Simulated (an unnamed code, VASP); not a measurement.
One calculation of Pt, two programs

```
Pt
1.0
     0.00000    2.73141    2.73141
     2.73141    0.00000    2.73141
     2.73141    2.73141    0.00000
Pt
2
Direct
  0.12500 0.12500 0.12500
  0.87500 0.87500 0.87500
```

Alike in both runs: task relaxation of cell and atoms; functional revPBE; k mesh 10 × 10 × 10; occupations fermi-dirac, width 0.1 eV; no spin polarisation.

```csv
,VASP,unnamed code
version,VASP 6.6.1,unnamed code
potentials or method,"VASP PAW PBE potentials, release 64 (Pt), cutoff 600 eV","plane waves (420 eV) with PAW, scalar-relativistic"
valence electrons in the cell,20,36
```

|  | VASP | unnamed code | unnamed code less VASP |
| --- | --- | --- | --- |
| relaxed volume (Å³/atom) | 24.50 | 24.58 | +0.084 |
| relaxed cell length with the largest relative difference (Å) | 4.107 | 4.112 | +0.0047 |

VASP's potentials were made for PBE, not for revPBE. VASP's potentials hold 20 valence electrons a cell and the unnamed code's 36, so a difference there can come from the potentials and not from the codes.

Neither program's run includes spin-orbit coupling. Noted on VASP's run: the volume moved by over 15 %.

Time and hardware:

- unnamed code: 7.8 s of wall time on 2 threads of an Arm Neoverse V1.

Each time is that of a single run on a shared host, so it is rough. The unnamed code's time covers its whole relaxation, of 8 steps. The unnamed code was a development build. These times show the scale of the cost.
